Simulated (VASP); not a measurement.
# BN (I-4m2) in VASP: further runs

Runs on BN. Level: r2SCAN. Tasks: single point.

All numbers are computed with VASP 6.6.1; they aren't measurements. Logs are shortened: lines on timing, memory, paths and dates and some standing lists are left out, and cuts for length are marked.

## Step 1: The cell of the first run

It takes space group I-4m2 (No. 119, tetragonal). Conventional cell: a = 2.636 Å, b = 2.636 Å, c = 3.430 Å, α = 90.00°, β = 90.00°, γ = 90.00°. B (site symmetry -4m2) has 4 N at 1.57 Å within 2.1 Å. N (site symmetry -4m2) has 4 B at 1.57 Å within 2.1 Å.

## Step 2: Single point, r2SCAN

The input, POSCAR:

```
BN
1.0
    0.0000000000      1.8640981174      1.7149702680
    1.8640981174      0.0000000000      1.7149702680
    1.8640981174      1.8640981174      0.0000000000
B N
1 1
Direct
    0.0000000000      0.0000000000      0.0000000000
    0.7500000000      0.7500000000      0.7500000000
```

The input, INCAR.step1:

```
PREC = Accurate ; ENCUT = 1460
ISMEAR = 0 ; SIGMA = 0.05
LREAL = False ; LASPH = True
NELM = 120 ; NBANDS = 11
GGA = PE ; ALGO = Normal
EDIFF = 1E-5 ; LWAVE = True
LCHARG = False ; GGA_COMPAT = False
```

The input, INCAR.step2:

```
PREC = Accurate ; ENCUT = 1460
EDIFF = 1E-6 ; ISMEAR = 0
SIGMA = 0.05 ; LREAL = False
LASPH = True ; NELM = 120
ALGO = Normal ; ISIF = 2
LWAVE = False ; LCHARG = False
METAGGA = R2SCAN ; LMIXTAU = True
NBANDS = 11 ; ISTART = 1
GGA_COMPAT = False
```

The input, KPOINTS:

```
regular mesh
0
Gamma
  12 12 12
```

Potentials or basis: VASP PAW PBE potentials, release 64 (B_h, N_h).

Started as:

```bash
cat potpaw_PBE.64/B_h/POTCAR potpaw_PBE.64/N_h/POTCAR > POTCAR
cp INCAR.step1 INCAR
mpirun -np 1 vasp_std > vasp.out
cp INCAR.step2 INCAR
mpirun -np 1 vasp_std > vasp.out
```

OUTCAR:

```text
PREC = Accurate
   ENCUT = 1460
   EDIFF = 1E-6
   ISMEAR = 0
   LREAL = False
   LASPH = True
   NELM = 120
   ISIF = 2
   METAGGA = R2SCAN
   ISTART = 1

 ion  position               nearest neighbor table
   1  0.000  0.000  0.000-
   2  0.750  0.750  0.750-

  LATTYP: Found a body centered tetragonal cell.
 ALAT       =     2.6362328392
 C/A-ratio  =     1.3010764774

  Lattice vectors:

 A1 = (   0.0000000000,  -1.8640981174,  -1.7149702680)
 A2 = (   0.0000000000,   1.8640981174,  -1.7149702680)
 A3 = (   1.8640981174,   0.0000000000,   1.7149702680)

Analysis of symmetry for initial positions (statically):
=====================================================================
 Subroutine PRICEL returns:
 Original cell was already a primitive cell.

 Routine SETGRP: Setting up the symmetry group for a
 body centered tetragonal supercell.

 Subroutine GETGRP returns: Found  8 space group operations
 (whereof  8 operations were pure point group operations)
 out of a pool of 16 trial point group operations.

The static configuration has the point symmetry D_2d.

Analysis of symmetry for dynamics (positions and initial velocities):
=====================================================================
 Subroutine PRICEL returns:
 Original cell was already a primitive cell.

 Routine SETGRP: Setting up the symmetry group for a
 body centered tetragonal supercell.

 Subroutine GETGRP returns: Found  8 space group operations
 (whereof  8 operations were pure point group operations)
 out of a pool of 16 trial point group operations.

The dynamic configuration has the point symmetry D_2d.

 Subroutine INISYM returns: Found  8 space group operations
 (whereof  8 operations are pure point group operations),
 and found     1 'primitive' translations

----------------------------------------------------------------------------------------

                                     Primitive cell

  volume of cell :      11.9186

  direct lattice vectors                    reciprocal lattice vectors
     0.000000000  1.864098117  1.714970268    -0.268226224  0.268226224  0.291550244
     1.864098117  0.000000000  1.714970268     0.268226224 -0.268226224  0.291550244
     1.864098117  1.864098117  0.000000000     0.268226224  0.268226224 -0.291550244

  length of vectors
     2.532979434  2.532979434  2.636232839     0.478426755  0.478426755  0.478426755

  position of ions in fractional coordinates (direct lattice)
     0.000000000  0.000000000  0.000000000
     0.750000000  0.750000000  0.750000000

  ion indices of the primitive-cell ions
   primitive index   ion index
                 1           1
                 2           2

----------------------------------------------------------------------------------------

 KPOINTS: regular mesh

Automatic generation of k-mesh.
 Grid dimensions read from file:
 generate k-points for:   12   12   12

 Generating k-lattice:

  Cartesian coordinates                     Fractional coordinates (reciprocal lattice)
    -0.022352185  0.022352185  0.024295854     0.083333333 -0.000000000  0.000000000
     0.022352185 -0.022352185  0.024295854    -0.000000000  0.083333333  0.000000000
     0.022352185  0.022352185 -0.024295854     0.000000000  0.000000000  0.083333333

  Length of vectors
     0.039868896  0.039868896  0.039868896

  Shift w.r.t. Gamma in fractional coordinates (k-lattice)
     0.000000000  0.000000000  0.000000000

 Subroutine IBZKPT returns following result:
 ===========================================

 Found    163 irreducible k-points:

 Following reciprocal coordinates:
            Coordinates               Weight
  0.000000  0.000000  0.000000      1.000000
  0.083333  0.000000  0.000000      8.000000
  0.166667  0.000000  0.000000      8.000000
  0.250000  0.000000  0.000000      8.000000
  0.333333  0.000000  0.000000      8.000000
  0.416667  0.000000  0.000000      8.000000
[... 16 lines left out ...]
  0.500000  0.166667  0.000000      8.000000
 -0.416667  0.166667  0.000000      8.000000
 [... further k-points ...]
   k-points           NKPTS =    163   k-points in BZ     NKDIM =    163   number of bands    NBANDS=     11
   number of dos      NEDOS =    301   number of ions     NIONS =      2
   total plane-waves  NPLWV =  36864
   dimension x,y,z NGX =    32 NGY =   32 NGZ =   36
   dimension x,y,z NGXF=    64 NGYF=   64 NGZF=   72
   ions per type =               1   1
   NGX,Y,Z   is equivalent  to a cutoff of  21.00, 21.00, 22.70 a.u.
   NGXF,Y,Z  is equivalent  to a cutoff of  42.00, 42.00, 45.40 a.u.
 SYSTEM =  unknown system
   PREC   = accura    normal or accurate (medium, high low for compatibility)
   ISTART =      1    job   : 0-new  1-cont  2-samecut
   ICHARG =      0    charge: 1-file 2-atom 10-const
   ISPIN  =      1    spin polarized calculation?
   LNONCOLLINEAR =      F non collinear calculations
   LSORBIT =      F    spin-orbit coupling
   LASPH  =      T    aspherical Exc in radial PAW
   ENCUT  = 1460.0 eV 107.31 Ry   10.36 a.u.   7.89  7.89  8.21*2*pi/ulx,y,z
   NELM   =    120;   NELMIN=  2; NELMDL=  0     # of ELM steps
   EDIFF  = 0.1E-05   stopping-criterion for ELM
   LREAL  =      F    real-space projection
   EDIFFG = 0.1E-04   stopping-criterion for IOM
   NSW    =      0    number of steps for IOM
   IBRION =     -1    ionic relax: 0-MD 1-quasi-New 2-CG
   NFREE  =      0    steps in history (QN), initial steepest desc. (CG)
   ISIF   =      2    stress and relaxation
   ISYM   =      2    0-nonsym 1-usesym 2-fastsym
   POTIM  = 0.5000    time-step for ionic-motion
   TEBEG  =    0.0;   TEEND  =   0.0 temperature during run
   PSTRESS=    0.0 pullay stress
   NELECT =       8.0000    total number of electrons
   NUPDOWN=      -1.0000    fix difference up-down
   EMIN   =  10.00;   EMAX   =-10.00  energy-range for DOS
   EFERMI =   0.00;   METHOD = LEGACY
   ISMEAR =     0;   SIGMA  =   0.05  broadening in eV -4-tet -1-fermi 0-gaus
   EFERMI_NEDOS =   21; number of points for ismear=-14 and -15
   IALGO  =     38    algorithm
   IMIX   =      4    mixing-type and parameters
     AMIX     =   0.40;   BMIX     =  1.00
     AMIX_MAG =   1.60;   BMIX_MAG =  1.00
  volume/ion in A,a.u.               =       5.96        40.22
  Fermi-wavevector in a.u.,A,eV,Ry     =   1.433387  2.708709 27.954506  2.054598
  Thomas-Fermi vector in A             =   2.552911
   LORBIT       =      0    0 simple, 1 ext, 2 COOP (PROOUT), +10 PAW based schemes
   METAGGA = R2SCAN    functional components
   LHFCALC =     F    Hartree Fock is set to
   AEXX    =    0.0000 exact exchange contribution
   IVDW    =     0    specifies the selected vdW correction
   LEPSILON=     F    determine dielectric tensor
   LRPA    =     F    only Hartree local field effects (RPA)
 non-spin polarized calculation
 Gauss-broadening in eV      SIGMA  =   0.05
  energy-cutoff  :     1460.00
  volume of cell :       11.92
 maximum number of plane-waves:      1546
   NGX = 15   NGY = 15   NGZ = 17

 number of electron       8.0000000 magnetization

 Free energy of the ion-electron system (eV)
  ---------------------------------------------------
  ext. energy  EPLUGINS =         0.00000000
  ---------------------------------------------------
  free energy    TOTEN  =       -19.09925660 eV

  energy without entropy =      -19.09925660  energy(sigma->0) =      -19.09925660

 E-fermi :   9.5913     XC(G=0): -13.7136

 val. band max:        9.2932994321   @ k =   0.0000   0.0000   0.0000
 cond. band min:      12.8962191349   @ k =   0.5000   0.5000   0.0000
 fundamental gap:      3.6029197027
 Fermi energy:         9.5912921763

 k-point     1 :       0.0000    0.0000    0.0000
  band No.  band energies     occupation
      1     -12.3642      2.00000
      2       8.5685      2.00000
      3       8.5686      2.00000
      4       9.2933      2.00000
      5      17.9827      0.00000
      6      18.5790      0.00000
      7      18.5790      0.00000
      8      19.6788      0.00000
      9      34.8240      0.00000
     10      35.2864      0.00000
     11      37.1531      0.00000

 k-point     2 :       0.0833    0.0000    0.0000
  band No.  band energies     occupation
      1     -12.1898      2.00000
      2       7.7898      2.00000
      3       8.3525      2.00000
      4       8.9885      2.00000
      5      18.0868      0.00000
      6      18.8395      0.00000
      7      18.9164      0.00000
      8      20.3028      0.00000
      9      33.7874      0.00000
     10      34.4607      0.00000
     11      35.7143      0.00000

 k-point     3 :       0.1667    0.0000    0.0000
  band No.  band energies     occupation
      1     -11.6737      2.00000
      2       5.6927      2.00000
      3       7.8241      2.00000
      4       8.5573      2.00000
      5      18.2972      0.00000
      6      19.3965      0.00000
      7      19.6090      0.00000
      8      21.7785      0.00000
      9      32.6586      0.00000
     10      33.3280      0.00000
     11      35.1496      0.00000

 k-point     4 :       0.2500    0.0000    0.0000
  band No.  band energies     occupation
      1     -10.8425      2.00000
      2       3.1598      2.00000
      3       7.2086      2.00000
      4       8.1177      2.00000
      5      18.4451      0.00000
      6      19.8148      0.00000
      7      20.4344      0.00000
      8      23.2822      0.00000
      9      32.7009      0.00000
     10      32.7942      0.00000
     11      34.8419      0.00000
[... 239 lines left out ...]
 k-point    22 :       0.4167    0.1667    0.0000
  band No.  band energies     occupation
      1      -8.6413      2.00000
      2       0.1651      2.00000
      3       5.1736      2.00000
      4       6.2038      2.00000
      5      17.1437      0.00000
      6      22.2222      0.00000
      7      22.2873      0.00000
      8      22.9840      0.00000
      9      30.9899      0.00000
     10      37.0017      0.00000
     11      38.3728      0.00000

 k-point    23 :       0.5000    0.1667    0.0000
  band No.  band energies     occupation
      1      -7.7472      2.00000
      2      -1.2950      2.00000
      3       5.1969      2.00000
      4       5.6885      2.00000
      5      17.3906      0.00000
      6      21.9337      0.00000
      7      22.4653      0.00000
      8      24.2154      0.00000
      9      30.9665      0.00000
     10      36.8871      0.00000
     11      37.7314      0.00000

 k-point    24 :      -0.4167    0.1667    0.0000
  band No.  band energies     occupation
      1      -7.7408      2.00000
      2      -1.3251      2.00000
      3       5.2774      2.00000
      4       5.4969      2.00000
      5      17.7263      0.00000
      6      21.6022      0.00000
      7      22.3205      0.00000
      8      25.4674      0.00000
      9      30.5640      0.00000
     10      35.2681      0.00000
     11      36.7518      0.00000

 [... further k-points ...]
[... 5 lines left out ...]
  --------------------------------------------------------------------------------------
  -------------------------------------------------------------------------------------
  Total       -1.5952056     -1.5952056      1.9219834      0.0000000      0.0000000      0.0000000
  in kB     -214.4386777   -214.4386777    258.3664274      0.0000000      0.0000000      0.0000000
  external PRESSURE =     -56.8369760 kB  Pullay stress =       0.0000000 kB

 VOLUME and BASIS-vectors are now :
 -----------------------------------------------------------------------------
  energy-cutoff  :     1460.00
  volume of cell :       11.92
      direct lattice vectors                 reciprocal lattice vectors
     0.000000000  1.864098117  1.714970268    -0.268226224  0.268226224  0.291550244
     1.864098117  0.000000000  1.714970268     0.268226224 -0.268226224  0.291550244
     1.864098117  1.864098117  0.000000000     0.268226224  0.268226224 -0.291550244

 POSITION                                       TOTAL-FORCE (eV/Angst)
 -----------------------------------------------------------------------------------
      0.00000      0.00000      0.00000         0.000000      0.000000      0.000000
      2.79615      2.79615      2.57246        -0.000000     -0.000000      0.000000
 -----------------------------------------------------------------------------------
    total drift:                                0.000598      0.000598      0.001534

  FREE ENERGIE OF THE ION-ELECTRON SYSTEM (eV)
  ---------------------------------------------------
  free  energy   TOTEN  =       -19.0992565978 eV

  energy  without entropy=      -19.0992565978  energy(sigma->0) =      -19.09925660
```

Wall time 4.3 min (1 thread of Intel Xeon Platinum 8375C at 2.90GHz (Ice Lake), shared host); peak memory 0.25 GiB.

Results:

| Quantity | Value |
| --- | --- |
| Free energy | -19.0993 eV |
| Pressure | -5.7 GPa |
| Band gap on the k mesh | 3.60 eV (least direct gap 8.69 eV) |

Stress tensor (GPa, compression positive):
```
-21.44   0.00   0.00
  0.00 -21.44   0.00
  0.00   0.00  25.84
```

Levels at points of the mesh, in eV from the valence-band top:
```tsv
k point	band 1	band 2	band 3	band 4	band 5	band 6	band 7	band 8	band 9
(0.00, 0.00, 0.00)	-21.66	-0.72	-0.72	0.00	8.69	9.29	9.29	10.39	25.53
(0.50, 0.00, 0.00)	-17.38	-11.45	-3.08	-1.86	9.19	10.46	12.39	15.89	24.06
(0.50, 0.50, 0.00)	-15.36	-8.88	-6.26	-6.26	3.60	7.93	18.73	18.73	22.65
(0.50, 0.00, 0.50)	-16.30	-10.13	-5.11	-5.05	5.04	10.01	17.72	18.87	20.82
```

Caveat: the stress differs along the axes, from -21 to 26 GPa; the PAW data sets were made with another functional, which shifts forces and pressure a little.

(Continued in part 2 of 2.)
